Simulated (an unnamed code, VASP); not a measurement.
Two plane-wave programs on SnSe

```
Sn Se
1.0
     4.28609    0.00000    0.00000
     0.00000    4.28609    0.00000
     0.00000    0.00000   10.66015
Sn Se
2 2
Direct
  0.50000 0.00000 0.37139
  0.00000 0.50000 0.62861
  0.50000 0.00000 0.61509
  0.00000 0.50000 0.38491
```

Change from the starting cell: strain +0.000 along x and y, -0.030 along z, atoms carried along.

Alike in both runs: task single point; functional r2SCAN; k mesh 6 × 6 × 4; occupations gaussian, width 0.05 eV; no spin polarisation.

|  | VASP | unnamed code |
| --- | --- | --- |
| version | VASP 6.6.1 | unnamed code |
| potentials or method | VASP PAW PBE potentials, release 64 (Sn_d, Se) | scalar-relativistic, plane waves, PAW |
| plane-wave cutoff (eV) | 520 | 500 |
| valence electrons in the cell | 40 | 60 |

|  | VASP | unnamed code | unnamed code less VASP |
| --- | --- | --- | --- |
| gap on the k mesh at the Fermi level (eV) | 1.69 | 1.70 | +0.008 |
| least direct gap on the mesh (eV) | 1.69 | 1.70 | +0.008 |
| rms of the force components (eV/Å) | 0.309 | 0.299 | -0.0102 |

VASP's potentials were made for PBE, not for r2SCAN. Atom by atom the forces differ by 0.010 eV/Å (rms over components). The functional is the same, so the differences come from potentials, cutoffs and numerics. VASP's potentials hold 40 valence electrons a cell and the unnamed code's 60, so a difference there can come from the potentials and not from the codes.

How long it took:

|  | VASP | unnamed code |
| --- | --- | --- |
| wall time | not given | 25 s |
| run on | 1 core | 2 threads |
| processor | Intel Xeon Platinum 8375C (Ice Lake) | Intel Xeon at 2.5 GHz (Skylake/Cascade Lake) |
| launch command | `mpirun -np 1 vasp_std > vasp.out` | `dft run input.yaml --threads 2 --pin off --max-ram 5120MiB --backend cpu --events-out ev --progress --plain --runs-dir out` |

Each time is that of a single run on a host shared with other jobs, which can slow it. A time includes anything else that the run computed. The unnamed code was a development build. These times show the scale of the cost.
